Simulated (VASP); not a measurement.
Input of a VASP 6.6.1 run:

INCAR

```
SYSTEM = Te2Mo
ALGO = Normal ; EDIFF = 1E-7
ENCUT = 520 ; ISIF = 2
ISMEAR = 0 ; LASPH = .TRUE.
LCHARG = .FALSE. ; LREAL = .FALSE.
LWAVE = .FALSE. ; NBANDS = 20
NELM = 60 ; PREC = Accurate
SIGMA = 0.05
```

File KPOINTS:

```
k-points
0
G
  12 12 2
  0 0 0
```

Contents of POSCAR:

```
Te2Mo
1.0
    3.5602328140      0.0000000000      0.0000000000
   -1.7801164070      3.0832520603      0.0000000000
    0.0000000000      0.0000000000     17.5240578200
Te Mo
2 1
Direct
    0.3333333333      0.6666666667      0.8978554500
    0.3333333333      0.6666666667      0.1021445500
   -0.0907820071     -0.0972998620      0.0000000000
```

Potentials or basis: VASP PAW LDA potentials, release 64 (Te, Mo_sv).

The run is started by

```bash
$ cat potpaw_LDA.64/Te/POTCAR potpaw_LDA.64/Mo_sv/POTCAR > POTCAR
$ mpirun -np 1 vasp_std > vasp.out
```

Estimate the largest force.

4.186 eV/Å.

Estimate the band gap on the k mesh.

0.61 eV (least direct gap 0.82 eV).

Forces in eV/Å, atoms in the order of the input:
```
Te  -1.173 -1.733 -0.475
Te  -1.173 -1.733  0.475
Mo   2.346  3.466  0.000
```

Caveat: the cell differs from its parent crystal (atom 3 (Mo) moved by (-0.150, -0.300) A along x and y); there is no dipole correction, which matters where the two faces differ; spin-orbit coupling is left out, which moves the levels of the heavy elements.

The LDA single point behind this (3 atoms in its input) took 9.1 min of wall time on one MPI rank of Intel Xeon 6975P-C (Granite Rapids). The host was shared, so the time is rough.
